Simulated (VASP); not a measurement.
Here is a VASP 6.6.1 calculation.

INCAR

```
SYSTEM = Br
PREC     = Accurate       ! precision mode
ENCUT    = 500            ! plane-wave cutoff, eV
EDIFF    = 1E-6           ! SCF threshold, eV
ISMEAR   = -1             ! smearing method
SIGMA    = 0.05           ! smearing width, eV
LREAL    = .FALSE.        ! projectors in reciprocal space
LASPH    = .TRUE.         ! aspherical terms in the spheres
NELM     = 120            ! most SCF steps
ALGO     = Normal         ! electronic algorithm
ISIF     = 2              ! what is computed and relaxed
LWAVE    = .FALSE.        ! write WAVECAR
LCHARG   = .FALSE.        ! write CHGCAR
NBANDS   = 22             ! bands
GGA_COMPAT= .FALSE.
```

KPOINTS

```
regular mesh
0
G
  9 9 4
  0 0 0
```

Contents of POSCAR:

```
Br
1.0
    3.4562207424     -2.0268613671      0.0000000000
    3.4562207424      2.0268613671      0.0000000000
    0.0000000000      0.0000000000      8.7994433975
Br
4
Direct
    0.8406697336      0.1593302664      0.1209213117
    0.6593302664      0.3406697336      0.6209213117
    0.1593302664      0.8406697336      0.8790786883
    0.3406697336      0.6593302664      0.3790786883
```

Potentials or basis: VASP PAW LDA potentials, release 64 (Br).

Command:

```bash
$ cat potpaw_LDA.64/Br/POTCAR > POTCAR
$ mpirun -np 1 vasp_std > vasp.out
```

Question: What does it give for the pressure?

Answer: -3.8 GPa.

Question: What does it give for the band gap on the k mesh?

Answer: 0.79 eV (least direct gap 0.92 eV).

Stress tensor (GPa, compression positive):
```
-0.71  0.00  0.00
 0.00 -3.80  0.00
 0.00  0.00 -6.79
```

Caveat: the stress differs along the axes, from -7 to -1 GPa. A k mesh can miss the band edges.

Run time: the LDA single point behind this (4 atoms in its input) took 3.4 min of wall time on one MPI rank of Intel Xeon 8481C. The host was shared, so the time is rough.
